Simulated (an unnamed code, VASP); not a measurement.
Two plane-wave programs on Te2Mo2Pt

```
CELL_PARAMETERS angstrom
3.20239 0.00000 0.00000
-1.60119 2.77335 0.00000
0.00000 0.00000 12.33710
ATOMIC_POSITIONS crystal
Te 0.66667 0.33333 0.32982
Te 0.33333 0.66667 0.67018
Mo 0.33333 0.66667 0.17064
Mo 0.66667 0.33333 0.82936
Pt 0.00000 0.00000 0.00000
```

Alike in both runs: functional PBE; k mesh 6 × 6 × 2; occupations gaussian, width 0.2 eV; no spin polarisation.

The unnamed code relaxed the structure, and its values are those at the end. VASP's run is a single point on that final structure, the one shown.

|  | VASP | unnamed code |
| --- | --- | --- |
| version | VASP 6.6.1 | unnamed code |
| potentials or method | VASP PAW PBE potentials, release 64 (Te, Mo_sv, Pt) | scalar-relativistic, plane waves, PAW |
| plane-wave cutoff (eV) | 520 | 420 |
| valence electrons in the cell | 50 | 78 |

|  | VASP | unnamed code | unnamed code less VASP |
| --- | --- | --- | --- |
| gap on the k mesh at the Fermi level (eV) | none | none | - |
| pressure (GPa) | 0.5 | 0.5 | +0.01 |
| rms of the force components (eV/Å) | 0.024 | 0.027 | +0.0033 |

A gap of «none» marks a metal or a gap that the smearing closes. VASP's potentials hold 50 valence electrons a cell and the unnamed code's 78, so a difference there can come from the potentials and not from the codes.

The k mesh is coarse, so the values compare programs but aren't converged. Neither program's run includes spin-orbit coupling.

Cost of the runs:

- unnamed code: 12 s of wall time on 1 thread of an Intel Xeon 6975P-C (Granite Rapids), started by `dft run input.yaml --threads 1 --pin off --max-ram 2560MiB --backend cpu --events-out ev --progress --plain --runs-dir out`.

Each time is that of a single run on a host shared with other jobs, which can slow it. The unnamed code's time covers its whole relaxation, of 5 steps. The unnamed code was a development build. These times show the scale of the cost.
